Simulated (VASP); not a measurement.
Rh, 4 atoms in the cell. The structure is hexagonal, space group P6_3/mmc (No. 194). The conventional cell has a = 2.635 Å, b = 2.635 Å, c = 8.890 Å, α = 90.00°, β = 90.00°, γ = 120.00°. Rh (site symmetry -3m) has 12 Rh at 2.64 to 2.69 Å within 3.5 Å. Rh (site symmetry -6m2) has 12 Rh at 2.64 to 2.69 Å within 3.5 Å. This isn't the form of Rh at room conditions, which is fcc. This cell differs from its parent crystal: biaxial strain in the a-b plane: -2.0 %, then relaxed in part.

- Program: VASP 6.6.1
- Task: single point
- Functional: r2SCAN
- Potentials or basis: VASP PAW PBE potentials, release 64 (Rh_pv)
- Cutoff: 550 eV
- k mesh: 24 × 24 × 6
- Occupations: gaussian, width 0.1 eV
- Spin: no spin polarisation
- Dipole correction: no
- Further INCAR settings: ALGO = Normal; EDIFF = 1e-06; NBANDS = 38

Potentials or basis: VASP PAW PBE potentials, release 64 (Rh_pv).

Launch:

```bash
$ cat potpaw_PBE.64/Rh_pv/POTCAR > POTCAR
$ cp INCAR.step1 INCAR
$ mpirun -np 1 vasp_std > vasp.out
$ cp INCAR.step2 INCAR
$ mpirun -np 1 vasp_std > vasp.out
```

Hardware: 1 thread of Oxide Virtual Turin-like Processor (shared host).

Question: How long does it take, and how much memory?

Answer: Run time: 31 min on 1 thread of Oxide Virtual Turin-like Processor, with other jobs on the host, peak memory 0.42 GiB. Counts: k points 244.
